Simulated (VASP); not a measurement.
# Co in VASP: notebook

Aim: see how the results for Co move with the level of theory and the settings. Levels: LDA, PBEsol, BLYP+D3(BJ). Tasks: single point, relaxation of cell and atoms.

Everything below comes from runs of VASP 6.6.1. Logs are shortened: lines on timing, memory, paths and dates and some standing lists are left out, and cuts for length are marked.

### 1 The cell of the first run

The structure is hexagonal, space group P6_3/mmc (No. 194). Conventional cell: a = 2.427 Å, b = 2.427 Å, c = 3.920 Å, α = 90.00°, β = 90.00°, γ = 120.00°. Co (site symmetry -6m2) has 12 Co at 2.41 to 2.43 Å within 3.2 Å.

### 2 Single point, LDA, collinear spin, antiferromagnetic start

Contents of INCAR:

```
SYSTEM = Co
PREC = Accurate
ENCUT = 520
EDIFF = 1E-6
ISMEAR = -1
SIGMA = 0.1
LREAL = .False.
LASPH = .True.
NELM = 150
ALGO = Normal
ISIF = 2
LWAVE = .False.
LCHARG = .False.
ISPIN = 2
MAGMOM = 2.5 -2.5
LORBIT = 11
LMAXMIX = 4
GGA = CA
NBANDS = 20
```

Contents of KPOINTS:

```
regular mesh
0
Gamma
  14 14 8
  0 0 0
```

Contents of POSCAR:

```
Co
1.0
    2.4270341070     -0.0000002817      0.0000000000
   -1.2135168096      2.1018733333      0.0000000000
    0.0000000000      0.0000000000      3.9195449349
Co
2
Direct
    0.6666666667      0.3333333333      0.2500047297
    0.3333333333      0.6666666667      0.7499952703
```

Potentials or basis: VASP PAW LDA potentials, release 64 (Co).

On the command line:

```
$ cat potpaw_LDA.64/Co/POTCAR > POTCAR
$ mpirun -np 1 vasp_std > vasp.out
```

OUTCAR:

```text
SYSTEM = Co
   PREC = Accurate
   ENCUT = 520
   EDIFF = 1E-6
   ISMEAR = -1
   LREAL = .False.
   LASPH = .True.
   NELM = 150
   ISIF = 2
   ISPIN = 2
   LORBIT = 11
   GGA = CA

 ion  position               nearest neighbor table
   1  0.667  0.333  0.250-   2 2.41   2 2.41   2 2.41   2 2.41   2 2.41   2 2.41
   2  0.333  0.667  0.750-   1 2.41   1 2.41   1 2.41   1 2.41   1 2.41   1 2.41

  LATTYP: Found a hexagonal cell.
 ALAT       =     2.4270341070
 C/A-ratio  =     1.6149525561

  Lattice vectors:

 A1 = (   2.4270341070,  -0.0000002817,   0.0000000000)
 A2 = (  -1.2135168096,   2.1018733333,   0.0000000000)
 A3 = (   0.0000000000,   0.0000000000,   3.9195449349)

Analysis of symmetry for initial positions (statically):
=====================================================================
 Subroutine PRICEL returns:
 Original cell was already a primitive cell.

 Routine SETGRP: Setting up the symmetry group for a
 hexagonal supercell.

 Subroutine GETGRP returns: Found 12 space group operations
 (whereof 12 operations were pure point group operations)
 out of a pool of 24 trial point group operations.

The static configuration has the point symmetry D_3d.

Analysis of symmetry for dynamics (positions and initial velocities):
=====================================================================
 Subroutine PRICEL returns:
 Original cell was already a primitive cell.

 Routine SETGRP: Setting up the symmetry group for a
 hexagonal supercell.

 Subroutine GETGRP returns: Found 12 space group operations
 (whereof 12 operations were pure point group operations)
 out of a pool of 24 trial point group operations.

The dynamic configuration has the point symmetry D_3d.

Analysis of structural, dynamic, and magnetic symmetry:
=====================================================================
 Subroutine PRICEL returns:
 Original cell was already a primitive cell.

 Routine SETGRP: Setting up the symmetry group for a
 hexagonal supercell.

 Subroutine GETGRP returns: Found 12 space group operations
 (whereof 12 operations were pure point group operations)
 out of a pool of 24 trial point group operations.

The overall configuration has the point symmetry D_3d.

 Subroutine INISYM returns: Found 12 space group operations
 (whereof 12 operations are pure point group operations),
 and found     1 'primitive' translations

----------------------------------------------------------------------------------------

                                     Primitive cell

  volume of cell :      19.9948

  direct lattice vectors                    reciprocal lattice vectors
     2.427034107 -0.000000282  0.000000000     0.412025552  0.237882999  0.000000000
    -1.213516810  2.101873333  0.000000000     0.000000055  0.475766095  0.000000000
     0.000000000  0.000000000  3.919544935     0.000000000  0.000000000  0.255131659

  length of vectors
     2.427034107  2.427034107  3.919544935     0.475766095  0.475766095  0.255131659

  position of ions in fractional coordinates (direct lattice)
     0.666666667  0.333333333  0.250004730
     0.333333333  0.666666667  0.749995270

  ion indices of the primitive-cell ions
   primitive index   ion index
                 1           1
                 2           2

----------------------------------------------------------------------------------------

 KPOINTS: regular mesh

Automatic generation of k-mesh.
 Grid dimensions read from file:
 generate k-points for:   14   14    8

 Generating k-lattice:

  Cartesian coordinates                     Fractional coordinates (reciprocal lattice)
     0.029430397  0.016991643  0.000000000     0.071428571  0.000000000  0.000000000
     0.000000004  0.033983292  0.000000000     0.000000000  0.071428571  0.000000000
     0.000000000  0.000000000  0.031891457     0.000000000  0.000000000  0.125000000

  Length of vectors
     0.033983292  0.033983292  0.031891457

  Shift w.r.t. Gamma in fractional coordinates (k-lattice)
     0.000000000  0.000000000  0.000000000

 Subroutine IBZKPT returns following result:
 ===========================================

 Found    168 irreducible k-points:

 Following reciprocal coordinates:
            Coordinates               Weight
  0.000000  0.000000  0.000000      1.000000
  0.071429  0.000000  0.000000      6.000000
  0.142857  0.000000  0.000000      6.000000
  0.214286  0.000000  0.000000      6.000000
  0.285714  0.000000  0.000000      6.000000
  0.357143  0.000000  0.000000      6.000000
[... 16 lines left out ...]
  0.285714  0.285714  0.000000      6.000000
  0.357143  0.285714  0.000000      6.000000
 [... further k-points ...]
   k-points           NKPTS =    168   k-points in BZ     NKDIM =    168   number of bands    NBANDS=     20
   number of dos      NEDOS =    301   number of ions     NIONS =      2
   total plane-waves  NPLWV =   9720
   dimension x,y,z NGX =    18 NGY =   18 NGZ =   30
   dimension x,y,z NGXF=    36 NGYF=   36 NGZF=   60
   ions per type =               2
   NGX,Y,Z   is equivalent  to a cutoff of  12.33, 12.33, 12.72 a.u.
   NGXF,Y,Z  is equivalent  to a cutoff of  24.66, 24.66, 25.45 a.u.
 SYSTEM =  Co
   PREC   = accura    normal or accurate (medium, high low for compatibility)
   ISTART =      0    job   : 0-new  1-cont  2-samecut
   ICHARG =      2    charge: 1-file 2-atom 10-const
   ISPIN  =      2    spin polarized calculation?
   LNONCOLLINEAR =      F non collinear calculations
   LSORBIT =      F    spin-orbit coupling
   LASPH  =      T    aspherical Exc in radial PAW
   ENCUT  =  520.0 eV  38.22 Ry    6.18 a.u.   4.51  4.51  7.29*2*pi/ulx,y,z
   NELM   =    150;   NELMIN=  2; NELMDL= -5     # of ELM steps
   EDIFF  = 0.1E-05   stopping-criterion for ELM
   LREAL  =      F    real-space projection
   EDIFFG = 0.1E-04   stopping-criterion for IOM
   NSW    =      0    number of steps for IOM
   IBRION =     -1    ionic relax: 0-MD 1-quasi-New 2-CG
   NFREE  =      0    steps in history (QN), initial steepest desc. (CG)
   ISIF   =      2    stress and relaxation
   ISYM   =      2    0-nonsym 1-usesym 2-fastsym
   POTIM  = 0.5000    time-step for ionic-motion
   TEBEG  =    0.0;   TEEND  =   0.0 temperature during run
   PSTRESS=    0.0 pullay stress
   NELECT =      18.0000    total number of electrons
   NUPDOWN=      -1.0000    fix difference up-down
   EMIN   =  10.00;   EMAX   =-10.00  energy-range for DOS
   EFERMI =   0.00;   METHOD = LEGACY
   ISMEAR =    -1;   SIGMA  =   0.10  broadening in eV -4-tet -1-fermi 0-gaus
   EFERMI_NEDOS =   21; number of points for ismear=-14 and -15
   IALGO  =     38    algorithm
   IMIX   =      4    mixing-type and parameters
     AMIX     =   0.40;   BMIX     =  1.00
     AMIX_MAG =   1.60;   BMIX_MAG =  1.00
  volume/ion in A,a.u.               =      10.00        67.47
  Fermi-wavevector in a.u.,A,eV,Ry     =   1.580737  2.987160 33.997284  2.498730
  Thomas-Fermi vector in A             =   2.680919
   LORBIT       =     11    0 simple, 1 ext, 2 COOP (PROOUT), +10 PAW based schemes
   GGA     = CA    functional components
   LHFCALC =     F    Hartree Fock is set to
   AEXX    =    0.0000 exact exchange contribution
   IVDW    =     0    specifies the selected vdW correction
   LEPSILON=     F    determine dielectric tensor
   LRPA    =     F    only Hartree local field effects (RPA)
 spin polarized calculation
  energy-cutoff  :      520.00
  volume of cell :       19.99
 maximum number of plane-waves:       557
   NGX =  9   NGY =  9   NGZ = 15

 number of electron      17.9999993 magnetization      -0.0000000

 number of electron      17.9999993 magnetization       0.0000000

 Free energy of the ion-electron system (eV)
  ---------------------------------------------------
  ext. energy  EPLUGINS =         0.00000000
  ---------------------------------------------------
  free energy    TOTEN  =       -16.13180860 eV

  energy without entropy =      -15.95993851  energy(sigma->0) =      -16.04587355

 E-fermi :  11.1525     XC(G=0): -14.2401

 val. band max:       11.1456169274   @ k =   0.3571   0.2857   0.2500
 cond. band min:      11.1588655544   @ k =   0.2857   0.2857   0.1250
 fundamental gap:      0.0132486270
 Fermi energy:        11.1525439657

 spin component 1

 k-point     1 :       0.0000    0.0000    0.0000
  band No.  band energies     occupation
      1       1.8174      1.00000
      2       6.0430      1.00000
      3       9.1181      1.00000
      4       9.1571      1.00000
      5       9.1571      1.00000
      6       9.5419      1.00000
[... 12 lines left out ...]
     19      38.6059      0.00000
     20      38.6059      0.00000
[... 507 lines left out ...]
 k-point    24 :       0.3571    0.2857    0.0000
  band No.  band energies     occupation
      1       7.0498      1.00000
      2       7.3515      1.00000
      3       7.4302      1.00000
      4       7.7752      1.00000
      5       8.7463      1.00000
      6       8.8735      1.00000
[... 12 lines left out ...]
     19      29.3265      0.00000
     20      45.4088      0.00000

 [... further k-points ...]

 spin component 2

 k-point     1 :       0.0000    0.0000    0.0000
  band No.  band energies     occupation
      1       1.8174      1.00000
      2       6.0430      1.00000
      3       9.1181      1.00000
      4       9.1571      1.00000
      5       9.1571      1.00000
      6       9.5419      1.00000
[... 12 lines left out ...]
     19      38.6059      0.00000
     20      38.6059      0.00000
[... 507 lines left out ...]
 k-point    24 :       0.3571    0.2857    0.0000
  band No.  band energies     occupation
      1       7.0498      1.00000
      2       7.3515      1.00000
      3       7.4302      1.00000
      4       7.7752      1.00000
      5       8.7463      1.00000
      6       8.8735      1.00000
[... 12 lines left out ...]
     19      29.3265      0.00000
     20      45.4088      0.00000

 [... further k-points ...]

------------------------ aborting loop because EDIFF is reached ----------------------------------------

  FORCE on cell =-STRESS in cart. coord.  units (eV):
  Direction    XX          YY          ZZ          XY          YZ          ZX
  --------------------------------------------------------------------------------------
  -------------------------------------------------------------------------------------
  Total       -1.3347820     -1.3347820     -1.4734428      0.0000000      0.0000000      0.0000000
  in kB     -106.9554383   -106.9554383   -118.0662627      0.0000000      0.0000000      0.0000000
  external PRESSURE =    -110.6590464 kB  Pullay stress =       0.0000000 kB

 VOLUME and BASIS-vectors are now :
 -----------------------------------------------------------------------------
  energy-cutoff  :      520.00
  volume of cell :       19.99
      direct lattice vectors                 reciprocal lattice vectors
     2.427034107 -0.000000282  0.000000000     0.412025552  0.237882999  0.000000000
    -1.213516810  2.101873333  0.000000000     0.000000055  0.475766095  0.000000000
     0.000000000  0.000000000  3.919544935     0.000000000  0.000000000  0.255131659

 POSITION                                       TOTAL-FORCE (eV/Angst)
 -----------------------------------------------------------------------------------
      1.21352      0.70062      0.97990        -0.000000     -0.000000     -0.000357
      0.00000      1.40125      2.93964         0.000000      0.000000      0.000357
 -----------------------------------------------------------------------------------
    total drift:                                0.000000     -0.000000      0.000000

  FREE ENERGIE OF THE ION-ELECTRON SYSTEM (eV)
  ---------------------------------------------------
  free  energy   TOTEN  =       -16.1318086000 eV

  energy  without entropy=      -15.9599385068  energy(sigma->0) =      -16.04587355

 total charge

# of ion       s       p       d       tot
------------------------------------------
    1        0.519   0.587   7.343   8.449
    2        0.519   0.587   7.343   8.449
--------------------------------------------------
tot          1.038   1.175  14.685  16.898

 magnetization (x)

# of ion       s       p       d       tot
------------------------------------------
    1       -0.000  -0.000  -0.000  -0.000
    2        0.000   0.000   0.000   0.000
--------------------------------------------------
tot          0.000   0.000   0.000   0.000
```

It took 2 min on 1 thread of Intel Xeon Platinum 8375C at 2.90GHz (Ice Lake), shared host; peak memory 0.19 GiB.

Results:

```
Free energy                                           : -16.1318 eV
Pressure                                              : -11.1 GPa
Band gap on the k mesh                                : zero (filled and empty bands overlap)
Net moment                                            : 0.00 μB per cell
Valence electrons inside the program's atomic spheres : Co 8.45
```

Stress tensor (GPa, compression positive):
```
-10.70   0.00   0.00
  0.00 -10.70   0.00
  0.00   0.00 -11.81
```

Caveat: the cell stands under tension; the moments typed at the start vanished in this run.

[end of part 1 of 2]
